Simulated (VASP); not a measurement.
# Si2WC3 (P4/mmm) in VASP: single point with PBE

Aim: the single point of Si2WC3 with PBE.

All numbers are computed with VASP 6.6.1; they aren't measurements. Logs are shortened: lines on timing, memory, paths and dates and some standing lists are left out, and cuts for length are marked.

## (1) The cell of the first run

It takes space group P4/mmm (No. 123, tetragonal). The conventional cell has a = 2.929 Å, b = 2.929 Å, c = 7.560 Å, α = 90.00°, β = 90.00°, γ = 90.00°. Within 3.1 Å of Si (site symmetry 4mm) lie 5 Si at 2.37 to 2.93 Å and 8 C at 2.39 to 2.76 Å and 1 W at 2.60 Å. Within 3.0 Å of W (site symmetry 4/mmm) lie 8 C at 2.21 Å and 2 Si at 2.60 Å and 4 W at 2.93 Å. C (site symmetry 4mm) has 1 C at 1.54 Å within 2.1 Å. Within 3.2 Å of C (site symmetry 4/mmm) lie 8 Si at 2.39 Å and 6 C at 2.93 to 3.01 Å.

The cell was generated, and may not be a known phase.

## (2) Single point, PBE

INCAR reads:

```
PREC = Accurate ; ENCUT = 1300
EDIFF = 1E-6 ; ISMEAR = 0
SIGMA = 0.2 ; LREAL = F
LASPH = T ; NELM = 120
ALGO = Normal ; ISIF = 2
LWAVE = F ; LCHARG = F
GGA = PE ; NBANDS = 26
GGA_COMPAT = F
```

KPOINTS reads:

```
regular mesh
0
Gamma
  5 5 2
```

POSCAR reads:

```
Si2WC3
1.0
    2.9285303613      0.0000000000      0.0000000000
    0.0000000000      2.9285303613      0.0000000000
    0.0000000000      0.0000000000      7.5599399130
Si W C
2 1 3
Direct
    0.5000000000      0.5000000000      0.3433035122
    0.5000000000      0.5000000000      0.6566964878
    0.5000000000      0.5000000000      0.0000000000
    0.0000000000      0.0000000000      0.8979912194
    0.0000000000      0.0000000000      0.1020087806
    0.0000000000      0.0000000000      0.5000000000
```

Potentials or basis: VASP PAW PBE potentials, release 64 (Si, W_sv, C_h).

Command:

```bash
cat potpaw_PBE.64/Si/POTCAR potpaw_PBE.64/W_sv/POTCAR potpaw_PBE.64/C_h/POTCAR > POTCAR
mpirun -np 1 vasp_std > vasp.out
```

OUTCAR:

```text
PREC = Accurate
   ENCUT = 1300
   EDIFF = 1E-6
   ISMEAR = 0
   LREAL = F
   LASPH = T
   NELM = 120
   ISIF = 2
   GGA = PE

 ion  position               nearest neighbor table
   1  0.500  0.500  0.343-   2 2.37   3 2.60
   2  0.500  0.500  0.657-   1 2.37   3 2.60
   3  0.500  0.500  0.000-   4 2.21   5 2.21   4 2.21   5 2.21   4 2.21   5 2.21   4 2.21   5 2.21
                             1 2.60   2 2.60
   4  0.000  0.000  0.898-   3 2.21   3 2.21   3 2.21   3 2.21
   5  0.000  0.000  0.102-   3 2.21   3 2.21   3 2.21   3 2.21
   6  0.000  0.000  0.500-

  LATTYP: Found a simple tetragonal cell.
 ALAT       =     2.9285303613
 C/A-ratio  =     2.5814790971

  Lattice vectors:

 A1 = (   2.9285303613,   0.0000000000,   0.0000000000)
 A2 = (   0.0000000000,   2.9285303613,   0.0000000000)
 A3 = (   0.0000000000,   0.0000000000,   7.5599399130)

Analysis of symmetry for initial positions (statically):
=====================================================================
 Subroutine PRICEL returns:
 Original cell was already a primitive cell.

 Routine SETGRP: Setting up the symmetry group for a
 simple tetragonal supercell.

 Subroutine GETGRP returns: Found 16 space group operations
 (whereof 16 operations were pure point group operations)
 out of a pool of 16 trial point group operations.

The static configuration has the point symmetry D_4h.

Analysis of symmetry for dynamics (positions and initial velocities):
=====================================================================
 Subroutine PRICEL returns:
 Original cell was already a primitive cell.

 Routine SETGRP: Setting up the symmetry group for a
 simple tetragonal supercell.

 Subroutine GETGRP returns: Found 16 space group operations
 (whereof 16 operations were pure point group operations)
 out of a pool of 16 trial point group operations.

The dynamic configuration has the point symmetry D_4h.

 Subroutine INISYM returns: Found 16 space group operations
 (whereof 16 operations are pure point group operations),
 and found     1 'primitive' translations

----------------------------------------------------------------------------------------

                                     Primitive cell

  volume of cell :      64.8362

  direct lattice vectors                    reciprocal lattice vectors
     2.928530361  0.000000000  0.000000000     0.341468203  0.000000000  0.000000000
     0.000000000  2.928530361  0.000000000     0.000000000  0.341468203  0.000000000
     0.000000000  0.000000000  7.559939913     0.000000000  0.000000000  0.132276184

  length of vectors
     2.928530361  2.928530361  7.559939913     0.341468203  0.341468203  0.132276184

  position of ions in fractional coordinates (direct lattice)
     0.500000000  0.500000000  0.343303512
     0.500000000  0.500000000  0.656696488
     0.500000000  0.500000000  0.000000000
     0.000000000  0.000000000  0.897991219
     0.000000000  0.000000000  0.102008781
     0.000000000  0.000000000  0.500000000

  ion indices of the primitive-cell ions
   primitive index   ion index
                 1           1
                 2           2
                 3           3
                 4           4
                 5           5
                 6           6

----------------------------------------------------------------------------------------

 KPOINTS: regular mesh

Automatic generation of k-mesh.
 Grid dimensions read from file:
 generate k-points for:    5    5    2

 Generating k-lattice:

  Cartesian coordinates                     Fractional coordinates (reciprocal lattice)
     0.068293641  0.000000000  0.000000000     0.200000000  0.000000000  0.000000000
     0.000000000  0.068293641  0.000000000     0.000000000  0.200000000  0.000000000
     0.000000000  0.000000000  0.066138092     0.000000000  0.000000000  0.500000000

  Length of vectors
     0.068293641  0.068293641  0.066138092

  Shift w.r.t. Gamma in fractional coordinates (k-lattice)
     0.000000000  0.000000000  0.000000000

 Subroutine IBZKPT returns following result:
 ===========================================

 Found     12 irreducible k-points:

 Following reciprocal coordinates:
            Coordinates               Weight
  0.000000  0.000000  0.000000      1.000000
  0.200000  0.000000  0.000000      4.000000
  0.400000  0.000000  0.000000      4.000000
  0.200000  0.200000  0.000000      4.000000
  0.400000  0.200000  0.000000      8.000000
  0.400000  0.400000  0.000000      4.000000
  0.000000  0.000000  0.500000      1.000000
  0.200000  0.000000  0.500000      4.000000
  0.400000  0.000000  0.500000      4.000000
  0.200000  0.200000  0.500000      4.000000
  0.400000  0.200000  0.500000      8.000000
  0.400000  0.400000  0.500000      4.000000
   k-points           NKPTS =     12   k-points in BZ     NKDIM =     12   number of bands    NBANDS=     26
   number of dos      NEDOS =    301   number of ions     NIONS =      6
   total plane-waves  NPLWV = 116640
   dimension x,y,z NGX =    36 NGY =   36 NGZ =   90
   dimension x,y,z NGXF=    72 NGYF=   72 NGZF=  180
   ions per type =               2   1   3
   NGX,Y,Z   is equivalent  to a cutoff of  20.44, 20.44, 19.79 a.u.
   NGXF,Y,Z  is equivalent  to a cutoff of  40.87, 40.87, 39.58 a.u.
 SYSTEM =  unknown system
   PREC   = accura    normal or accurate (medium, high low for compatibility)
   ISTART =      0    job   : 0-new  1-cont  2-samecut
   ICHARG =      2    charge: 1-file 2-atom 10-const
   ISPIN  =      1    spin polarized calculation?
   LNONCOLLINEAR =      F non collinear calculations
   LSORBIT =      F    spin-orbit coupling
   LASPH  =      T    aspherical Exc in radial PAW
   ENCUT  = 1300.0 eV  95.55 Ry    9.77 a.u.   8.61  8.61 22.23*2*pi/ulx,y,z
   NELM   =    120;   NELMIN=  2; NELMDL= -5     # of ELM steps
   EDIFF  = 0.1E-05   stopping-criterion for ELM
   LREAL  =      F    real-space projection
   EDIFFG = 0.1E-04   stopping-criterion for IOM
   NSW    =      0    number of steps for IOM
   IBRION =     -1    ionic relax: 0-MD 1-quasi-New 2-CG
   NFREE  =      0    steps in history (QN), initial steepest desc. (CG)
   ISIF   =      2    stress and relaxation
   ISYM   =      2    0-nonsym 1-usesym 2-fastsym
   POTIM  = 0.5000    time-step for ionic-motion
   TEBEG  =    0.0;   TEEND  =   0.0 temperature during run
   PSTRESS=    0.0 pullay stress
   NELECT =      34.0000    total number of electrons
   NUPDOWN=      -1.0000    fix difference up-down
   EMIN   =  10.00;   EMAX   =-10.00  energy-range for DOS
   EFERMI =   0.00;   METHOD = LEGACY
   ISMEAR =     0;   SIGMA  =   0.20  broadening in eV -4-tet -1-fermi 0-gaus
   EFERMI_NEDOS =   21; number of points for ismear=-14 and -15
   IALGO  =     38    algorithm
   IMIX   =      4    mixing-type and parameters
     AMIX     =   0.40;   BMIX     =  1.00
     AMIX_MAG =   1.60;   BMIX_MAG =  1.00
  volume/ion in A,a.u.               =      10.81        72.92
  Fermi-wavevector in a.u.,A,eV,Ry     =   1.320166  2.494752 23.712753  1.742838
  Thomas-Fermi vector in A             =   2.450012
   LORBIT       =      0    0 simple, 1 ext, 2 COOP (PROOUT), +10 PAW based schemes
   GGA     = PE    functional components
   LHFCALC =     F    Hartree Fock is set to
   AEXX    =    0.0000 exact exchange contribution
   IVDW    =     0    specifies the selected vdW correction
   LEPSILON=     F    determine dielectric tensor
   LRPA    =     F    only Hartree local field effects (RPA)
 non-spin polarized calculation
 Gauss-broadening in eV      SIGMA  =   0.20
  energy-cutoff  :     1300.00
  volume of cell :       64.84
 maximum number of plane-waves:      6924
 NGX is ok and might be reduce to    36

 number of electron      34.0000001 magnetization

 Free energy of the ion-electron system (eV)
  ---------------------------------------------------
  ext. energy  EPLUGINS =         0.00000000
  ---------------------------------------------------
  free energy    TOTEN  =       -43.48907088 eV

  energy without entropy =      -43.43580899  energy(sigma->0) =      -43.46243994

 E-fermi :  10.1352     XC(G=0): -12.2428

 val. band max:       10.0663975661   @ k =   0.4000   0.0000   0.0000
 cond. band min:      10.2115028956   @ k =   0.2000   0.2000   0.5000
 fundamental gap:      0.1451053295
 Fermi energy:        10.1351516093

 k-point     1 :       0.0000    0.0000    0.0000
  band No.  band energies     occupation
      1     -64.6940      2.00000
      2     -28.9049      2.00000
      3     -28.9049      2.00000
      4     -28.7290      2.00000
      5      -7.0872      2.00000
      6      -4.8876      2.00000
[... 18 lines left out ...]
     25      16.1790      0.00000
     26      17.2630      0.00000

 k-point     2 :       0.2000    0.0000    0.0000
  band No.  band energies     occupation
      1     -64.6843      2.00000
      2     -29.1136      2.00000
      3     -28.8808      2.00000
      4     -28.7074      2.00000
      5      -6.3348      2.00000
      6      -4.2691      2.00000
[... 18 lines left out ...]
     25      15.7828      0.00000
     26      16.8096      0.00000

 k-point     3 :       0.4000    0.0000    0.0000
  band No.  band energies     occupation
      1     -64.6685      2.00000
      2     -29.4371      2.00000
      3     -28.8415      2.00000
      4     -28.6723      2.00000
      5      -4.7001      2.00000
      6      -2.5021      2.00000
[... 224 lines left out ...]
 k-point    11 :       0.4000    0.2000    0.5000
  band No.  band energies     occupation
      1     -64.6589      2.00000
      2     -29.3997      2.00000
      3     -29.0354      2.00000
      4     -28.6511      2.00000
      5      -5.0224      2.00000
      6      -2.0262      2.00000
[... 18 lines left out ...]
     25      16.2394      0.00000
     26      16.7742      0.00000

 k-point    12 :       0.4000    0.4000    0.5000
  band No.  band energies     occupation
      1     -64.6435      2.00000
      2     -29.3425      2.00000
      3     -29.3332      2.00000
      4     -28.6166      2.00000
      5      -5.6385      2.00000
      6      -0.3747      2.00000
[... 18 lines left out ...]
     25      15.3124      0.00000
     26      17.4749      0.00000

------------------------ aborting loop because EDIFF is reached ----------------------------------------

  FORCE on cell =-STRESS in cart. coord.  units (eV):
  Direction    XX          YY          ZZ          XY          YZ          ZX
  --------------------------------------------------------------------------------------
  -------------------------------------------------------------------------------------
  Total        0.2928019      0.2928019     -0.1505494      0.0000000     -0.0000000     -0.0000000
  in kB        7.2354693      7.2354693     -3.7202479      0.0000000     -0.0000000     -0.0000000
  external PRESSURE =       3.5835636 kB  Pullay stress =       0.0000000 kB

 VOLUME and BASIS-vectors are now :
 -----------------------------------------------------------------------------
  energy-cutoff  :     1300.00
  volume of cell :       64.84
      direct lattice vectors                 reciprocal lattice vectors
     2.928530361  0.000000000  0.000000000     0.341468203  0.000000000  0.000000000
     0.000000000  2.928530361  0.000000000     0.000000000  0.341468203  0.000000000
     0.000000000  0.000000000  7.559939913     0.000000000  0.000000000  0.132276184

 POSITION                                       TOTAL-FORCE (eV/Angst)
 -----------------------------------------------------------------------------------
      1.46427      1.46427      2.59535         0.000000     -0.000000      0.023711
      1.46427      1.46427      4.96459        -0.000000      0.000000     -0.023711
      1.46427      1.46427      0.00000        -0.000000     -0.000000      0.000000
      0.00000      0.00000      6.78876        -0.000000     -0.000000     -0.096191
      0.00000      0.00000      0.77118        -0.000000     -0.000000      0.096191
      0.00000      0.00000      3.77997        -0.000000     -0.000000      0.000000
 -----------------------------------------------------------------------------------
    total drift:                                0.000000      0.000000     -0.000000

  FREE ENERGIE OF THE ION-ELECTRON SYSTEM (eV)
  ---------------------------------------------------
  free  energy   TOTEN  =       -43.4890708810 eV

  energy  without entropy=      -43.4358089890  energy(sigma->0) =      -43.46243994
```

It took 2.4 min on 1 thread of AMD EPYC 7R43 (Zen 3), shared host; peak memory 0.32 GiB.

What came out:

* Free energy: -43.4891 eV
* Pressure: 0.4 GPa
* Largest force: 0.096 eV/Å
* Band gap on the k mesh: zero (bands 17 and 18 overlap by 2.04 eV)

Forces in eV/Å, atoms in the order of the input:
```
Si   0.000  0.000  0.024
Si   0.000  0.000 -0.024
W    0.000  0.000  0.000
C    0.000  0.000 -0.096
C    0.000  0.000  0.096
C    0.000  0.000  0.000
```

Caveat: the k points lie up to 0.43 Å⁻¹ apart, too coarse for converged energies and pressures of a metal; spin-orbit coupling is left out, which moves the levels of the heavy elements.

The gap in the log of VASP goes by the Fermi energy; the results here count the filled bands.